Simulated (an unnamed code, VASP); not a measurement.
One calculation of HgTe, two programs

```
Hg Te
1.0
     0.00000    3.35494    3.35494
     3.35494    0.00000    3.35494
     3.35494    3.35494    0.00000
Hg Te
1 1
Direct
  0.00000 0.00000 0.00000
  0.25000 0.25000 0.25000
```

Change from the starting cell: hydrostatic strain +2.0%.

Alike in both runs: task single point; functional r2SCAN; k mesh 6 × 6 × 6; occupations fermi-dirac, width 0.02 eV; no spin polarisation.

|  | VASP | unnamed code |
| --- | --- | --- |
| version | VASP 6.6.1 | unnamed code |
| potentials or method | VASP PAW PBE potentials, release 64 (Hg, Te) | plane waves, PAW |
| plane-wave cutoff (eV) | 520 | 500 |
| valence electrons in the cell | 18 | 36 |

```tsv
	VASP	unnamed code	unnamed code less VASP
pressure (GPa)	-2.0	-2.1	-0.04
```

VASP's potentials were made for PBE, not for r2SCAN. With one functional, cell and mesh, what is left measures potentials, basis and numerics. VASP's potentials hold 18 valence electrons a cell and the unnamed code's 36, so a difference there can come from the potentials and not from the codes.

Spin-orbit coupling is off throughout.
